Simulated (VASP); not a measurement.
# Cu (Fm-3m) in VASP: notebook, part 2 of 2

VASP 6.6.1. Earlier steps stand in the parts before.

**5. Single point, PBE**

This run uses another cell than the first one, of 11.95 Å³/atom.

INCAR reads:

```
ALGO     = Normal         # electronic algorithm
EDIFF    = 1E-6           # SCF threshold, eV
ENCUT    = 600            # plane-wave cutoff, eV
GGA      = PE             # functional
GGA_COMPAT= False        
ISIF     = 2              # what is computed and relaxed
ISMEAR   = 0              # smearing method
LASPH    = True           # aspherical terms in the spheres
LCHARG   = False          # write CHGCAR
LREAL    = False          # projectors in reciprocal space
LWAVE    = False          # write WAVECAR
NBANDS   = 12             # bands
NELM     = 120            # most SCF steps
PREC     = Accurate       # precision mode
SIGMA    = 0.1            # smearing width, eV
```

KPOINTS reads:

```
k-points
0
Gamma
  20 20 20
```

POSCAR reads:

```
Cu
1.0
    0.0000000000      1.8146843321      1.8146843321
    1.8146843321      0.0000000000      1.8146843321
    1.8146843321      1.8146843321      0.0000000000
Cu
1
Direct
    0.0000000000      0.0000000000      0.0000000000
```

Potentials or basis: VASP PAW PBE potentials, release 64 (Cu).

Started as:

```sh
$ cat potpaw_PBE.64/Cu/POTCAR > POTCAR
$ mpirun -np 1 vasp_std > vasp.out
```

OUTCAR:

```text
EDIFF = 1E-6
   ENCUT = 600
   GGA = PE
   ISIF = 2
   ISMEAR = 0
   LASPH = True
   LREAL = False
   NELM = 120
   PREC = Accurate

 ion  position               nearest neighbor table
   1  0.000  0.000  0.000-

  LATTYP: Found a face centered cubic cell.
 ALAT       =     3.6293686642

  Lattice vectors:

 A1 = (   0.0000000000,   1.8146843321,   1.8146843321)
 A2 = (   1.8146843321,   0.0000000000,   1.8146843321)
 A3 = (   1.8146843321,   1.8146843321,   0.0000000000)

Analysis of symmetry for initial positions (statically):
=====================================================================
 Subroutine PRICEL returns:
 Original cell was already a primitive cell.

 Routine SETGRP: Setting up the symmetry group for a
 face centered cubic supercell.

 Subroutine GETGRP returns: Found 48 space group operations
 (whereof 48 operations were pure point group operations)
 out of a pool of 48 trial point group operations.

The static configuration has the point symmetry O_h .

Analysis of symmetry for dynamics (positions and initial velocities):
=====================================================================
 Subroutine PRICEL returns:
 Original cell was already a primitive cell.

 Routine SETGRP: Setting up the symmetry group for a
 face centered cubic supercell.

 Subroutine GETGRP returns: Found 48 space group operations
 (whereof 48 operations were pure point group operations)
 out of a pool of 48 trial point group operations.

The dynamic configuration has the point symmetry O_h .

 Subroutine INISYM returns: Found 48 space group operations
 (whereof 48 operations are pure point group operations),
 and found     1 'primitive' translations

----------------------------------------------------------------------------------------

                                     Primitive cell

  volume of cell :      11.9518

  direct lattice vectors                    reciprocal lattice vectors
     0.000000000  1.814684332  1.814684332    -0.275530014  0.275530014  0.275530014
     1.814684332  0.000000000  1.814684332     0.275530014 -0.275530014  0.275530014
     1.814684332  1.814684332  0.000000000     0.275530014  0.275530014 -0.275530014

  length of vectors
     2.566351194  2.566351194  2.566351194     0.477231984  0.477231984  0.477231984

  position of ions in fractional coordinates (direct lattice)
     0.000000000  0.000000000  0.000000000

  ion indices of the primitive-cell ions
   primitive index   ion index
                 1           1

----------------------------------------------------------------------------------------

 KPOINTS: k-points

Automatic generation of k-mesh.
 Grid dimensions read from file:
 generate k-points for:   20   20   20

 Generating k-lattice:

  Cartesian coordinates                     Fractional coordinates (reciprocal lattice)
    -0.013776501  0.013776501  0.013776501     0.050000000  0.000000000  0.000000000
     0.013776501 -0.013776501  0.013776501     0.000000000  0.050000000  0.000000000
     0.013776501  0.013776501 -0.013776501     0.000000000  0.000000000  0.050000000

  Length of vectors
     0.023861599  0.023861599  0.023861599

  Shift w.r.t. Gamma in fractional coordinates (k-lattice)
     0.000000000  0.000000000  0.000000000

 Subroutine IBZKPT returns following result:
 ===========================================

 Found    256 irreducible k-points:

 Following reciprocal coordinates:
            Coordinates               Weight
  0.000000  0.000000  0.000000      1.000000
  0.050000  0.000000  0.000000      8.000000
  0.100000  0.000000  0.000000      8.000000
  0.150000  0.000000  0.000000      8.000000
  0.200000  0.000000  0.000000      8.000000
  0.250000  0.000000  0.000000      8.000000
[... 16 lines left out ...]
 -0.400000  0.050000  0.000000     24.000000
 -0.350000  0.050000  0.000000     24.000000
 [... further k-points ...]
   k-points           NKPTS =    256   k-points in BZ     NKDIM =    256   number of bands    NBANDS=     12
   number of dos      NEDOS =    301   number of ions     NIONS =      1
   total plane-waves  NPLWV =  13824
   dimension x,y,z NGX =    24 NGY =   24 NGZ =   24
   dimension x,y,z NGXF=    48 NGYF=   48 NGZF=   48
   ions per type =               1
   NGX,Y,Z   is equivalent  to a cutoff of  15.55, 15.55, 15.55 a.u.
   NGXF,Y,Z  is equivalent  to a cutoff of  31.09, 31.09, 31.09 a.u.
 SYSTEM =  unknown system
   PREC   = accura    normal or accurate (medium, high low for compatibility)
   ISTART =      0    job   : 0-new  1-cont  2-samecut
   ICHARG =      2    charge: 1-file 2-atom 10-const
   ISPIN  =      1    spin polarized calculation?
   LNONCOLLINEAR =      F non collinear calculations
   LSORBIT =      F    spin-orbit coupling
   LASPH  =      T    aspherical Exc in radial PAW
   ENCUT  =  600.0 eV  44.10 Ry    6.64 a.u.   5.13  5.13  5.13*2*pi/ulx,y,z
   NELM   =    120;   NELMIN=  2; NELMDL= -5     # of ELM steps
   EDIFF  = 0.1E-05   stopping-criterion for ELM
   LREAL  =      F    real-space projection
   EDIFFG = 0.1E-04   stopping-criterion for IOM
   NSW    =      0    number of steps for IOM
   IBRION =     -1    ionic relax: 0-MD 1-quasi-New 2-CG
   NFREE  =      0    steps in history (QN), initial steepest desc. (CG)
   ISIF   =      2    stress and relaxation
   ISYM   =      2    0-nonsym 1-usesym 2-fastsym
   POTIM  = 0.5000    time-step for ionic-motion
   TEBEG  =    0.0;   TEEND  =   0.0 temperature during run
   PSTRESS=    0.0 pullay stress
   NELECT =      11.0000    total number of electrons
   NUPDOWN=      -1.0000    fix difference up-down
   EMIN   =  10.00;   EMAX   =-10.00  energy-range for DOS
   EFERMI =   0.00;   METHOD = LEGACY
   ISMEAR =     0;   SIGMA  =   0.10  broadening in eV -4-tet -1-fermi 0-gaus
   EFERMI_NEDOS =   21; number of points for ismear=-14 and -15
   IALGO  =     38    algorithm
   IMIX   =      4    mixing-type and parameters
     AMIX     =   0.40;   BMIX     =  1.00
     AMIX_MAG =   1.60;   BMIX_MAG =  1.00
  volume/ion in A,a.u.               =      11.95        80.65
  Fermi-wavevector in a.u.,A,eV,Ry     =   1.592433  3.009263 34.502258  2.535844
  Thomas-Fermi vector in A             =   2.690819
   LORBIT       =      0    0 simple, 1 ext, 2 COOP (PROOUT), +10 PAW based schemes
   GGA     = PE    functional components
   LHFCALC =     F    Hartree Fock is set to
   AEXX    =    0.0000 exact exchange contribution
   IVDW    =     0    specifies the selected vdW correction
   LEPSILON=     F    determine dielectric tensor
   LRPA    =     F    only Hartree local field effects (RPA)
 non-spin polarized calculation
 Gauss-broadening in eV      SIGMA  =   0.10
  energy-cutoff  :      600.00
  volume of cell :       11.95
 maximum number of plane-waves:       415
 NGX is ok and might be reduce to    24

 number of electron      10.9999998 magnetization

 Free energy of the ion-electron system (eV)
  ---------------------------------------------------
  ext. energy  EPLUGINS =         0.00000000
  ---------------------------------------------------
  free energy    TOTEN  =        -3.72942122 eV

  energy without entropy =       -3.72808824  energy(sigma->0) =       -3.72875473

 E-fermi :   7.4124     XC(G=0): -12.6568

 val. band max:        7.3937001357   @ k =   0.5000   0.2500   0.1000
 cond. band min:       7.4594760976   @ k =   0.5000   0.3500   0.1500
 fundamental gap:      0.0657759619
 Fermi energy:         7.4123929247

 k-point     1 :       0.0000    0.0000    0.0000
  band No.  band energies     occupation
      1      -1.8220      2.00000
      2       4.4496      2.00000
      3       4.4496      2.00000
      4       4.4496      2.00000
      5       5.2566      2.00000
      6       5.2566      2.00000
      7      29.9374      0.00000
      8      32.4898      0.00000
      9      32.4898      0.00000
     10      32.4898      0.00000
     11      34.9728      0.00000
     12      34.9728      0.00000
[... 331 lines left out ...]
 k-point    24 :      -0.3500    0.0500    0.0000
  band No.  band energies     occupation
      1       1.9676      2.00000
      2       4.4756      2.00000
      3       4.5147      2.00000
      4       4.6507      2.00000
      5       5.5667      2.00000
      6       5.8454      2.00000
      7      14.6502      0.00000
      8      27.0956      0.00000
      9      29.4923      0.00000
     10      30.4040      0.00000
     11      32.7345      0.00000
     12      34.4561      0.00000

 [... further k-points ...]

------------------------ aborting loop because EDIFF is reached ----------------------------------------

  FORCE on cell =-STRESS in cart. coord.  units (eV):
  Direction    XX          YY          ZZ          XY          YZ          ZX
  --------------------------------------------------------------------------------------
  -------------------------------------------------------------------------------------
  Total        0.0510220      0.0510220      0.0510220      0.0000000      0.0000000     -0.0000000
  in kB        6.8396593      6.8396593      6.8396593      0.0000000      0.0000000     -0.0000000
  external PRESSURE =       6.8396593 kB  Pullay stress =       0.0000000 kB

 VOLUME and BASIS-vectors are now :
 -----------------------------------------------------------------------------
  energy-cutoff  :      600.00
  volume of cell :       11.95
      direct lattice vectors                 reciprocal lattice vectors
     0.000000000  1.814684332  1.814684332    -0.275530014  0.275530014  0.275530014
     1.814684332  0.000000000  1.814684332     0.275530014 -0.275530014  0.275530014
     1.814684332  1.814684332  0.000000000     0.275530014  0.275530014 -0.275530014

 POSITION                                       TOTAL-FORCE (eV/Angst)
 -----------------------------------------------------------------------------------
      0.00000      0.00000      0.00000         0.000000      0.000000     -0.000000
 -----------------------------------------------------------------------------------
    total drift:                               -0.000000      0.000000     -0.000000

  FREE ENERGIE OF THE ION-ELECTRON SYSTEM (eV)
  ---------------------------------------------------
  free  energy   TOTEN  =        -3.7294212171 eV

  energy  without entropy=       -3.7280882407  energy(sigma->0) =       -3.72875473
```

It took 26 s on 1 thread of Intel Xeon 8481C, shared host; peak memory 0.17 GiB.

What came out:

```
Free energy            : -3.7294 eV
Pressure               : 0.7 GPa
Band gap on the k mesh : zero (an odd number of electrons rules out a gap without spin polarisation)
```

Levels at points of the mesh, in eV from the Fermi level:
```tsv
k point	band 4	band 5	band 6	band 7	band 8	band 9
(0.00, 0.00, 0.00)	-2.96	-2.16	-2.16	22.53	25.08	25.08
(0.50, 0.00, 0.00)	-1.60	-1.60	-0.94	3.72	21.02	21.91
(0.50, 0.50, 0.00)	-1.46	-1.46	1.53	7.06	13.02	13.02
```

**6. Single point, PBE (11.59 Å³/atom)**

This run uses another cell than the first one, of 11.59 Å³/atom.

INCAR reads:

```
PREC = Accurate
ENCUT = 600
EDIFF = 1E-6
ISMEAR = 0
SIGMA = 0.1
LREAL = False
LASPH = True
NELM = 120
ALGO = Normal
ISIF = 2
LWAVE = False
LCHARG = False
GGA = PE
NBANDS = 12
GGA_COMPAT = False
```

KPOINTS reads:

```
Automatic mesh
0
Gamma
  20 20 20
```

POSCAR reads:

```
Cu
1.0
    0.0000000000      1.7963529340      1.7963529340
    1.7963529340      0.0000000000      1.7963529340
    1.7963529340      1.7963529340      0.0000000000
Cu
1
Direct
    0.0000000000      0.0000000000      0.0000000000
```

Potentials or basis: VASP PAW PBE potentials, release 64 (Cu).

Started as:

```sh
$ cat potpaw_PBE.64/Cu/POTCAR > POTCAR
$ mpirun -np 1 vasp_std > vasp.out
```

Run time: 36 s. Hardware: 1 thread of Intel Xeon (Emerald Rapids), shared host; peak memory 0.16 GiB.

It converged, with:

```
Free energy            : -3.7229 eV
Pressure               : 5.3 GPa
Band gap on the k mesh : zero (an odd number of electrons rules out a gap without spin polarisation)
```

Levels at points of the mesh, in eV from the Fermi level:
```tsv
k point	band 3	band 4	band 5	band 6	band 7	band 8	band 9	band 10
(0.00, 0.00, 0.00)	-3.06	-3.06	-2.21	-2.21	22.77	25.56	25.56	25.56
(0.50, 0.00, 0.00)	-3.09	-1.63	-1.63	-1.03	3.88	21.25	22.39	22.39
(0.50, 0.50, 0.00)	-1.65	-1.48	-1.48	1.51	7.27	13.25	13.25	17.79
```

Caveat: the cell stands under pressure.

**7. Single point, PBE (12.67 Å³/atom)**

This run uses another cell than the first one, of 12.67 Å³/atom.

INCAR reads:

```
PREC = Accurate ; ENCUT = 600
EDIFF = 1E-6 ; ISMEAR = 0
SIGMA = 0.1 ; LREAL = F
LASPH = T ; NELM = 120
ALGO = Normal ; ISIF = 2
LWAVE = F ; LCHARG = F
GGA = PE ; NBANDS = 12
GGA_COMPAT = F
```

KPOINTS is that of step 6.

POSCAR reads:

```
Cu
1.0
    0.0000000000      1.8502754137      1.8502754137
    1.8502754137      0.0000000000      1.8502754137
    1.8502754137      1.8502754137      0.0000000000
Cu
1
Direct
    0.0000000000      0.0000000000      0.0000000000
```

Potentials or basis: VASP PAW PBE potentials, release 64 (Cu).

Started as:

```sh
$ cat potpaw_PBE.64/Cu/POTCAR > POTCAR
$ mpirun -np 1 vasp_std > vasp.out
```

OUTCAR:

```text
PREC = Accurate
   ENCUT = 600
   EDIFF = 1E-6
   ISMEAR = 0
   LREAL = F
   LASPH = T
   NELM = 120
   ISIF = 2
   GGA = PE

 ion  position               nearest neighbor table
   1  0.000  0.000  0.000-

  LATTYP: Found a face centered cubic cell.
 ALAT       =     3.7005508274

  Lattice vectors:

 A1 = (   0.0000000000,   1.8502754137,   1.8502754137)
 A2 = (   1.8502754137,   0.0000000000,   1.8502754137)
 A3 = (   1.8502754137,   1.8502754137,   0.0000000000)
[... 538 lines left out ...]
     11      31.2282      0.00000
     12      32.8524      0.00000

 [... further k-points ...]

------------------------ aborting loop because EDIFF is reached ----------------------------------------

  FORCE on cell =-STRESS in cart. coord.  units (eV):
  Direction    XX          YY          ZZ          XY          YZ          ZX
  --------------------------------------------------------------------------------------
  -------------------------------------------------------------------------------------
  Total       -0.5020768     -0.5020768     -0.5020768     -0.0000000      0.0000000     -0.0000000
  in kB      -63.4952980    -63.4952980    -63.4952980     -0.0000000      0.0000000     -0.0000000
  external PRESSURE =     -63.4952980 kB  Pullay stress =       0.0000000 kB

 VOLUME and BASIS-vectors are now :
 -----------------------------------------------------------------------------
  energy-cutoff  :      600.00
  volume of cell :       12.67
      direct lattice vectors                 reciprocal lattice vectors
     0.000000000  1.850275414  1.850275414    -0.270230041  0.270230041  0.270230041
     1.850275414  0.000000000  1.850275414     0.270230041 -0.270230041  0.270230041
     1.850275414  1.850275414  0.000000000     0.270230041  0.270230041 -0.270230041

 POSITION                                       TOTAL-FORCE (eV/Angst)
 -----------------------------------------------------------------------------------
      0.00000      0.00000      0.00000        -0.000000     -0.000000      0.000000
 -----------------------------------------------------------------------------------
    total drift:                               -0.000000      0.000000     -0.000000

  FREE ENERGIE OF THE ION-ELECTRON SYSTEM (eV)
  ---------------------------------------------------
  free  energy   TOTEN  =        -3.7156050477 eV

  energy  without entropy=       -3.7142220104  energy(sigma->0) =       -3.71491353
```

OSZICAR:

```text
N       E                     dE             d eps       ncg     rms          rms(c)
DAV:   1     0.468942904115E+02    0.46894E+02   -0.58437E+03  6716   0.167E+03
DAV:   2    -0.292961508542E+01   -0.49824E+02   -0.46177E+02  6300   0.215E+02
DAV:   3    -0.457176139529E+01   -0.16421E+01   -0.16282E+01  7304   0.444E+01
DAV:   4    -0.458314917554E+01   -0.11388E-01   -0.11386E-01  6912   0.328E+00
DAV:   5    -0.458326232913E+01   -0.11315E-03   -0.11315E-03  7388   0.330E-01    0.755E+00
DAV:   6    -0.414593813516E+01    0.43732E+00   -0.15277E+01  7336   0.736E+01    0.428E+00
DAV:   7    -0.372586780656E+01    0.42007E+00   -0.25386E+00  7340   0.302E+01    0.500E-01
DAV:   8    -0.371777949276E+01    0.80883E-02   -0.70128E-03  7492   0.157E+00    0.355E-01
DAV:   9    -0.371561261009E+01    0.21669E-02   -0.14423E-02  7532   0.209E+00    0.381E-02
DAV:  10    -0.371560528105E+01    0.73290E-05   -0.90827E-05  9224   0.167E-01    0.669E-03
DAV:  11    -0.371560504772E+01    0.23333E-06   -0.58811E-07  5312   0.871E-03
   1 F= -.37156050E+01 E0= -.37149135E+01  d E =-.138304E-02
```

stdout:

```text
POSCAR found type information on POSCAR Cu
 POSCAR found :  1 types and       1 ions
 scaLAPACK will be used
 LDA part: xc-table for (Slater+PW92), standard interpolation
 POSCAR, INCAR and KPOINTS ok, starting setup
 FFT: planning ... GRIDC
 FFT: planning ... GRID_SOFT
 FFT: planning ... GRID
 WAVECAR not read
 entering main loop
```

Wall time 27 s (1 thread of Intel Xeon (Emerald Rapids), shared host); peak memory 0.17 GiB.

Results:

```yaml
Free_energy: -3.7156 eV
Pressure: -6.3 GPa
Band_gap_on_the_k_mesh: zero (an odd number of electrons rules out a gap without spin polarisation)
```

Caveat: the cell stands under tension.

**8. The runs side by side**

```tsv
task	cell	gap on the mesh (eV)	pressure (GPa)
single point	a = 2.592 Å, angles 60.0°, 1 atom	none	-3.2
single point	a = 2.566 Å, angles 60.0°, 1 atom	none	0.7
relaxation of cell and atoms	relaxed from a = 2.577 Å, angles 60.0°, 1 atom	none	0.0
single point	a = 2.540 Å, angles 60.0°, 1 atom	none	5.3
single point	a = 2.617 Å, angles 60.0°, 1 atom	none	-6.3
```

Alike in all rows: level PBE; potentials or basis VASP PAW PBE potentials, release 64 (Cu); no spin polarisation; k mesh 20 × 20 × 20; cutoff (eV) 600; smearing gaussian 0.1 eV.

Caveats: the cell stands under tension (at least some runs); the cell stands under pressure (at least some runs).

Total energies depend on the potentials used, so only differences within one code and one set of settings carry meaning.

The gap in the log of VASP goes by the Fermi energy; the results here count the filled bands.